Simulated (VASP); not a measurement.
# Au in VASP: single point with PBE+D3(BJ)

Aim: the single point of Au with PBE+D3(BJ).

Program: VASP 6.6.1. These are calculated values, not measurements. Logs are shortened: lines on timing, memory, paths and dates and some standing lists are left out, and cuts for length are marked.

## Step 1: The cell of the first run

The cell holds a molecule in a box, 1 atom: a = 15.000 Å, b = 15.500 Å, c = 16.000 Å, α = 90.00°, β = 90.00°, γ = 90.00°.

## Step 2: Single point, PBE+D3(BJ), collinear spin

File INCAR:

```
SYSTEM = Au
PREC = Accurate ; ENCUT = 400
EDIFF = 1E-6 ; ISMEAR = 0
SIGMA = 0.005 ; LREAL = .FALSE.
LASPH = .TRUE. ; NELM = 200
ALGO = Normal ; ISIF = 2
LWAVE = .FALSE. ; LCHARG = .FALSE.
ISPIN = 2 ; MAGMOM = 1
LORBIT = 11 ; LMAXMIX = 4
GGA = PE ; IVDW = 12
ISYM = 0 ; NBANDS = 16
GGA_COMPAT = .FALSE. ; NELMDL = -8
```

File KPOINTS:

```
regular mesh
0
G
  1 1 1
  0 0 0
```

File POSCAR:

```
Au
1.0
   15.0000000000      0.0000000000      0.0000000000
    0.0000000000     15.5000000000      0.0000000000
    0.0000000000      0.0000000000     16.0000000000
Au
1
Direct
    0.5000000000      0.5000000000      0.5000000000
```

Potentials or basis: VASP PAW PBE potentials, release 64 (Au).

Command:

```console
cat potpaw_PBE.64/Au/POTCAR > POTCAR
mpirun -np 1 vasp_gam > vasp.out
```

OUTCAR:

```text
SYSTEM = Au
   PREC = Accurate
   ENCUT = 400
   EDIFF = 1E-6
   ISMEAR = 0
   LREAL = .FALSE.
   LASPH = .TRUE.
   NELM = 200
   ISIF = 2
   ISPIN = 2
   LORBIT = 11
   GGA = PE
   IVDW = 12
   ISYM = 0
   NELMDL = -8
 IVDW          = 12

 ion  position               nearest neighbor table
   1  0.500  0.500  0.500-

IMPORTANT INFORMATION: All symmetrisations will be switched off!
NOSYMM: (Re-)initialisation of all symmetry stuff for point group C_1.

----------------------------------------------------------------------------------------

                                     Primitive cell

  volume of cell :    3720.0000

  direct lattice vectors                    reciprocal lattice vectors
    15.000000000  0.000000000  0.000000000     0.066666667  0.000000000  0.000000000
     0.000000000 15.500000000  0.000000000     0.000000000  0.064516129  0.000000000
     0.000000000  0.000000000 16.000000000     0.000000000  0.000000000  0.062500000

  length of vectors
    15.000000000 15.500000000 16.000000000     0.066666667  0.064516129  0.062500000

  position of ions in fractional coordinates (direct lattice)
     0.500000000  0.500000000  0.500000000

  ion indices of the primitive-cell ions
   primitive index   ion index
                 1           1

----------------------------------------------------------------------------------------

 KPOINTS: regular mesh

Automatic generation of k-mesh.
 Grid dimensions read from file:
 generate k-points for:    1    1    1

 Generating k-lattice:

  Cartesian coordinates                     Fractional coordinates (reciprocal lattice)
     0.066666667  0.000000000  0.000000000     1.000000000  0.000000000  0.000000000
     0.000000000  0.064516129  0.000000000     0.000000000  1.000000000  0.000000000
     0.000000000  0.000000000  0.062500000     0.000000000  0.000000000  1.000000000

  Length of vectors
     0.066666667  0.064516129  0.062500000

  Shift w.r.t. Gamma in fractional coordinates (k-lattice)
     0.000000000  0.000000000  0.000000000

 Subroutine IBZKPT returns following result:
 ===========================================

 Found      1 irreducible k-points:

 Following reciprocal coordinates:
            Coordinates               Weight
  0.000000  0.000000  0.000000      1.000000
   k-points           NKPTS =      1   k-points in BZ     NKDIM =      1   number of bands    NBANDS=     16
   number of dos      NEDOS =    301   number of ions     NIONS =      1
   total plane-waves  NPLWV = ******
   dimension x,y,z NGX =    98 NGY =  108 NGZ =  108
   dimension x,y,z NGXF=   196 NGYF=  216 NGZF=  216
   ions per type =               1
   NGX,Y,Z   is equivalent  to a cutoff of  10.86, 11.58, 11.22 a.u.
   NGXF,Y,Z  is equivalent  to a cutoff of  21.72, 23.17, 22.44 a.u.
 SYSTEM =  Au
   PREC   = accura    normal or accurate (medium, high low for compatibility)
   ISTART =      0    job   : 0-new  1-cont  2-samecut
   ICHARG =      2    charge: 1-file 2-atom 10-const
   ISPIN  =      2    spin polarized calculation?
   LNONCOLLINEAR =      F non collinear calculations
   LSORBIT =      F    spin-orbit coupling
   LASPH  =      T    aspherical Exc in radial PAW
   ENCUT  =  400.0 eV  29.40 Ry    5.42 a.u.  24.46 25.28 26.09*2*pi/ulx,y,z
   NELM   =    200;   NELMIN=  2; NELMDL= -8     # of ELM steps
   EDIFF  = 0.1E-05   stopping-criterion for ELM
   LREAL  =      F    real-space projection
   EDIFFG = 0.1E-04   stopping-criterion for IOM
   NSW    =      0    number of steps for IOM
   IBRION =     -1    ionic relax: 0-MD 1-quasi-New 2-CG
   NFREE  =      0    steps in history (QN), initial steepest desc. (CG)
   ISIF   =      2    stress and relaxation
   ISYM   =      0    0-nonsym 1-usesym 2-fastsym
   POTIM  = 0.5000    time-step for ionic-motion
   TEBEG  =    0.0;   TEEND  =   0.0 temperature during run
   PSTRESS=    0.0 pullay stress
   NELECT =      11.0000    total number of electrons
   NUPDOWN=      -1.0000    fix difference up-down
   EMIN   =  10.00;   EMAX   =-10.00  energy-range for DOS
   EFERMI =   0.00;   METHOD = LEGACY
   ISMEAR =     0;   SIGMA  =   0.01  broadening in eV -4-tet -1-fermi 0-gaus
   EFERMI_NEDOS =   21; number of points for ismear=-14 and -15
   IALGO  =     38    algorithm
   IMIX   =      4    mixing-type and parameters
     AMIX     =   0.40;   BMIX     =  1.00
     AMIX_MAG =   1.60;   BMIX_MAG =  1.00
  volume/ion in A,a.u.               =    3720.00     25103.80
  Fermi-wavevector in a.u.,A,eV,Ry     =   0.234977  0.444042  0.751233  0.055214
  Thomas-Fermi vector in A             =   1.033633
   LORBIT       =     11    0 simple, 1 ext, 2 COOP (PROOUT), +10 PAW based schemes
   GGA     = PE    functional components
   LHFCALC =     F    Hartree Fock is set to
   AEXX    =    0.0000 exact exchange contribution
   IVDW    =    12    specifies the selected vdW correction
   LEPSILON=     F    determine dielectric tensor
   LRPA    =     F    only Hartree local field effects (RPA)
 spin polarized calculation
 Gauss-broadening in eV      SIGMA  =   0.01
  energy-cutoff  :      400.00
  volume of cell :     3720.00
 maximum number of plane-waves:     33758
 NGX is ok and might be reduce to    98

 number of electron      10.9999998 magnetization       1.0000000

 Free energy of the ion-electron system (eV)
  ---------------------------------------------------
  ext. energy  EPLUGINS =         0.00000000
  ---------------------------------------------------
  free energy    TOTEN  =        -0.18501519 eV

  energy without entropy =       -0.18501519  energy(sigma->0) =       -0.18501519

 E-fermi :  -5.9709     XC(G=0):  -0.2439

 val. band max:       -6.0144602519   @ k =   0.0000   0.0000   0.0000
 cond. band min:      -5.3036681630   @ k =   0.0000   0.0000   0.0000
 fundamental gap:      0.7107920889
 Fermi energy:        -5.9708869858

 spin component 1

 k-point     1 :       0.0000    0.0000    0.0000
  band No.  band energies     occupation
      1      -6.9242      1.00000
      2      -6.9242      1.00000
      3      -6.9242      1.00000
      4      -6.9242      1.00000
      5      -6.9242      1.00000
      6      -6.0145      1.00000
[... 8 lines left out ...]
     15       0.7057      0.00000
     16       0.7431      0.00000
 Fermi energy:        -5.9708869858

 spin component 2

 k-point     1 :       0.0000    0.0000    0.0000
  band No.  band energies     occupation
      1      -6.6375      1.00000
      2      -6.6375      1.00000
      3      -6.6375      1.00000
      4      -6.6375      1.00000
      5      -6.6375      1.00000
      6      -5.3037      0.00000
[... 8 lines left out ...]
     15       0.7675      0.00000
     16       0.8109      0.00000

------------------------ aborting loop because EDIFF is reached ----------------------------------------

 Edisp (eV)   -0.00007

 E8    (eV) :    -0.0000

  FORCE on cell =-STRESS in cart. coord.  units (eV):
  Direction    XX          YY          ZZ          XY          YZ          ZX
  --------------------------------------------------------------------------------------
  -------------------------------------------------------------------------------------
  Total      -0.01542    -0.01572    -0.01538     0.00000    -0.00000     0.00000
  in kB      -0.00664    -0.00677    -0.00662     0.00000    -0.00000     0.00000
  external pressure =       -0.01 kB  Pullay stress =        0.00 kB

 VOLUME and BASIS-vectors are now :
 -----------------------------------------------------------------------------
  energy-cutoff  :      400.00
  volume of cell :     3720.00
      direct lattice vectors                 reciprocal lattice vectors
    15.000000000  0.000000000  0.000000000     0.066666667  0.000000000  0.000000000
     0.000000000 15.500000000  0.000000000     0.000000000  0.064516129  0.000000000
     0.000000000  0.000000000 16.000000000     0.000000000  0.000000000  0.062500000

 POSITION                                       TOTAL-FORCE (eV/Angst)
 -----------------------------------------------------------------------------------
      7.50000      7.75000      8.00000        -0.000000     -0.000000      0.000000
 -----------------------------------------------------------------------------------
    total drift:                               -0.000000     -0.000000      0.000000

  FREE ENERGIE OF THE ION-ELECTRON SYSTEM (eV)
  ---------------------------------------------------
  free  energy   TOTEN  =        -0.1850814736 eV

  energy  without entropy=       -0.1850814736  energy(sigma->0) =       -0.18508147

 total charge

# of ion       s       p       d       tot
------------------------------------------
    1        0.466   0.000   9.033   9.499

 magnetization (x)

# of ion       s       p       d       tot
------------------------------------------
    1        0.466   0.000  -0.025   0.441
```

Wall time 6.5 min (1 thread of Intel Xeon 8481C, shared host); peak memory 2.4 GiB.

What came out:

```yaml
Free_energy: -0.1851 eV
Gap_between_the_frontier_levels: 0.71 eV
Net_moment: 1.00 μB per cell
Site_moments: Au +0.44 μB
Valence_electrons_inside_the_program's_atomic_spheres: Au 9.50
Dispersion_energy_per_atom: 0.000 eV
```

Caveat: spin-orbit coupling is left out, which moves the levels of the heavy elements.
